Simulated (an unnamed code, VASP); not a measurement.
CaC4O4: VASP beside the unnamed code

```
Ca C O
1.0
    -3.45383    3.45383    5.15624
     3.45383   -3.45383    5.15624
     3.45383    3.45383   -5.15624
Ca C O
2 8 8
Direct
  0.50000 0.50000 0.00000
  0.25000 0.75000 0.50000
  0.05892 0.05892 0.00000
  0.80892 0.30892 0.50000
  0.69108 0.19108 0.50000
  0.94108 0.94108 0.00000
  0.19864 0.19864 0.00000
  0.94864 0.44864 0.50000
  0.55136 0.05136 0.50000
  0.80136 0.80136 0.00000
  0.25742 0.41807 0.16065
  0.16807 0.50742 0.66065
  0.84677 0.50742 0.33935
  0.25742 0.09677 0.83935
  0.49258 0.83193 0.33935
  0.58193 0.74258 0.83935
  0.90323 0.74258 0.16065
  0.49258 0.15323 0.66065
```

Alike in both runs: functional PBE; dispersion D3(BJ); k mesh 6 × 6 × 6; occupations gaussian, width 0.02 eV; no spin polarisation.

The unnamed code relaxed the structure, and its values are those at the end. VASP's run is a single point on that final structure, the one shown.

|  | VASP | unnamed code |
| --- | --- | --- |
| version | VASP 6.6.1 | unnamed code |
| potentials or method | VASP PAW PBE potentials, release 64 (Ca_sv, C, O) | scalar-relativistic, plane waves, PAW |
| plane-wave cutoff (eV) | 520 | 420 |
| valence electrons in the cell | 100 | 100 |

|  | VASP | unnamed code | unnamed code less VASP |
| --- | --- | --- | --- |
| gap on the k mesh at the Fermi level (eV) | 3.78 | 3.79 | +0.010 |
| least direct gap on the mesh (eV) | 3.84 | 3.85 | +0.010 |
| pressure (GPa) | 0.6 | 0.0 | -0.59 |
| rms of the force components (eV/Å) | 0.136 | 0.000 | -0.1362 |

One of these differences is far larger than is usual between the two programs; its cause wasn't traced.

Noted on VASP's run: the standard files for N, O and F lose accuracy on very short bonds.

How long it took:

|  | VASP | unnamed code |
| --- | --- | --- |
| wall time | not given | 187 s |
| run on | 1 core | 4 threads |
| processor | Intel Xeon Platinum 8259CL (Skylake/Cascade Lake) | Intel Xeon at 2.5 GHz (Skylake/Cascade Lake) |
| launch command | `mpirun -np 1 vasp_std > vasp.out` | `dft run input.yaml --threads 4 --pin off --max-ram 10240MiB --backend cpu --events-out ev --progress --plain --runs-dir out` |

Each run was timed once on a host shared with other jobs, which can slow it. The unnamed code's time covers its whole relaxation, of 12 steps. The unnamed code was a development build. These times show the scale of the cost.
